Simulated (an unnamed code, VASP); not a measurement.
# One calculation of Si4O7, two programs

```
CELL_PARAMETERS angstrom
5.02807 0.00000 0.00000
0.00000 5.02807 0.00000
0.00000 0.00000 7.00887
ATOMIC_POSITIONS crystal
Si 0.29807 0.29807 0.00000
Si 0.20193 0.79807 0.25000
Si 0.70193 0.70193 0.50000
Si 0.79807 0.20193 0.75000
O 0.39805 0.73956 0.42838
O 0.76044 0.89805 0.67838
O 0.60195 0.26044 0.92838
O 0.73956 0.39805 0.57162
O 0.89805 0.76044 0.32162
O 0.26305 0.66445 0.05828
O 0.10195 0.23956 0.82162
```

Change from the starting cell: O vacancy; atom 10 moved -0.125 of the way to it and +0.000 Å across, host rigid.

Alike in both runs: task single point; functional PBEsol; k mesh 4 × 4 × 4; occupations gaussian, width 0.05 eV; no spin polarisation.

|  | VASP | unnamed code |
| --- | --- | --- |
| version | VASP 6.6.1 | unnamed code |
| potentials or method | VASP PAW PBE potentials, release 64 (Si, O) | scalar-relativistic, plane waves, PAW |
| plane-wave cutoff (eV) | 520 | 420 |
| valence electrons in the cell | 58 | 58 |

```tsv
	VASP	unnamed code	unnamed code less VASP
gap on the k mesh at the Fermi level (eV)	2.11	2.11	+0.006
least direct gap on the mesh (eV)	2.16	2.17	+0.006
pressure (GPa)	-0.8	-1.1	-0.37
traceless stress, the component that is largest in VASP (GPa)	-5.69	-5.52	+0.175
rms of the force components (eV/Å)	1.232	1.195	-0.0373
```

VASP's potentials were made for PBE, not for PBEsol, and the unnamed code warns of the same on its side. Atom by atom the forces differ by 0.040 eV/Å (rms over components).

Cost of the runs:

- unnamed code: 13 s of wall time on 4 threads of an Arm Neoverse V1, started by `dft run input.yaml --threads 4 --pin off --max-ram 8192MiB --backend cpu --events-out ev --progress --plain --runs-dir out`.

Each time is that of a single run on a host shared with other jobs, which can slow it. A run may also have computed things that aren't shown. The unnamed code was a development build.
